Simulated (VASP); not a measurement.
Input of a VASP 6.6.1 run:

File INCAR:

```
SYSTEM = Mo
ALGO     = Normal         ! electronic algorithm
EDIFF    = 1E-6           ! SCF threshold, eV
ENCUT    = 520            ! plane-wave cutoff, eV
GGA      = PS             ! functional
ISIF     = 2              ! what is computed and relaxed
ISMEAR   = 0              ! smearing method
LASPH    = .True.         ! aspherical terms in the spheres
LCHARG   = .False.        ! write CHGCAR
LREAL    = .False.        ! projectors in reciprocal space
LWAVE    = .False.        ! write WAVECAR
NBANDS   = 13             ! bands
NELM     = 100            ! most SCF steps
PREC     = Accurate       ! precision mode
SIGMA    = 0.15           ! smearing width, eV
```

Contents of KPOINTS:

```
k-points
0
Gamma
  18 18 18
  0 0 0
```

Contents of POSCAR:

```
Mo
1.0
    2.8038981571      0.0000000000      0.0000000000
   -1.4019490786      2.4282470337      0.0000000000
    0.0000000000      0.0000000000      2.4274216650
Mo
1
Direct
    0.0000000000      0.0000000000      0.5000000000
```

Potentials or basis: VASP PAW PBE potentials, release 64 (Mo_sv).

Command:

```console
$ cat potpaw_PBE.64/Mo_sv/POTCAR > POTCAR
$ mpirun -np 1 vasp_std > vasp.out
```

**Question.** Predict the pressure.

**Answer.** -1.8 GPa.

**Question.** What does it give for the band gap on the k mesh?

**Answer.** Zero (bands 7 and 8 overlap by 1.74 eV).

Stress tensor (GPa, compression positive):
```
-6.40  0.00  0.00
 0.00 -6.40  0.00
 0.00  0.00  7.50
```

Caveat: the cell differs from its parent crystal (strain +0.025 along x and y, -0.050 along z); the stress differs along the axes, from -6 to 7 GPa; the PAW data sets were made with another functional, which shifts forces and pressure a little.

Timing: the PBEsol single point behind this needed 25 s on one MPI rank of Intel Xeon Platinum 8559C (Emerald Rapids). The host was shared with other jobs, which can slow a run.
